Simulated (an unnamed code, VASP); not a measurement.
# MoS2 in VASP and in the unnamed code

```
Mo S
1.0
     3.27939    0.00000    0.00000
    -1.63969    2.84003    0.00000
     0.00000    0.00000   30.57252
Mo S
1 2
Direct
  0.33333 0.66667 0.29438
  0.66667 0.33333 0.34422
  0.66667 0.33333 0.24455
```

Change from the starting cell: hydrostatic strain +3.0%.

Alike in both runs: task single point; functional HSE06; k mesh 6 × 6 × 1; no spin polarisation.

|  | VASP | unnamed code |
| --- | --- | --- |
| version | VASP 6.6.1 | unnamed code |
| potentials or method | VASP PAW PBE potentials, release 64 (Mo_sv, S) | plane waves, PAW |
| plane-wave cutoff (eV) | 400 | 420 |
| occupations | gaussian, width 0.01 eV | fixed |
| valence electrons in the cell | 26 | 26 |

The unnamed code gave:

```
gap on the k mesh at the Fermi level (eV) : 1.38
rms of the force components (eV/Å)        : 0.139
```

Q: What did VASP give for the same quantities?

A: gap on the k mesh at the Fermi level (eV): 1.39; rms of the force components (eV/Å): 0.150.

Atom by atom the forces differ by 0.011 eV/Å (rms over components). The unnamed code's warnings: stress exchange threshold loose, stress scf threshold loose.

Cost of the runs:

- unnamed code: 21 s of wall time on 1 NVIDIA H100 GPU, with 2 threads of an AMD EPYC 7R13 (Zen 3).

Each time is that of a single run on a shared host, so it is rough. A time includes anything else that the run computed. The unnamed code was a development build. These times show the scale of the cost.
